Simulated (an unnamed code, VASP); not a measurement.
# Two plane-wave programs on Sr2Y

```
Sr Y
1.0
     0.00000    4.52559    4.52559
     4.52559    0.00000    4.52559
     4.52559    4.52559    0.00000
Sr Y
4 2
Cartesian
  5.6570 5.6570 5.6570
  5.6570 3.3942 3.3942
  3.3942 3.3942 5.6570
  3.3942 5.6570 3.3942
  0.0000 0.0000 0.0000
  2.2628 2.2628 2.2628
```

Alike in both runs: task single point; functional r2SCAN; k mesh 4 × 4 × 4; occupations gaussian, width 0.1 eV; no spin polarisation.

```csv
,VASP,unnamed code
version,VASP 6.6.1,unnamed code
potentials or method,"VASP PAW PBE potentials, release 64 (Sr_sv, Y_sv)","scalar-relativistic, plane waves, PAW"
plane-wave cutoff (eV),520,500
valence electrons in the cell,62,62
```

The unnamed code gave:

```
gap on the k mesh at the Fermi level (eV) : none
pressure (GPa)                            : 12.9
```

Q: Which values does VASP return?

A: gap on the k mesh at the Fermi level (eV): none; pressure (GPa): 13.0.

VASP's potentials were made for PBE, not for r2SCAN. A gap of «none» marks a metal or a gap that the smearing closes. The functional is the same, so the differences come from potentials, cutoffs and numerics.

Cost of the runs:

|  | VASP | unnamed code |
| --- | --- | --- |
| wall time | not given | 12 s |
| run on | 1 core | 1 thread |
| processor | virtual AMD Turin | Arm Neoverse V1 |
| launch command | `mpirun -np 1 vasp_std > vasp.out` | `dft run input.yaml --threads 1 --pin off --max-ram 2560MiB --backend cpu --events-out ev --progress --plain --runs-dir out` |

Each run was timed once on a shared host, so it is rough. A run may also have computed things that aren't shown. The unnamed code was a development build.
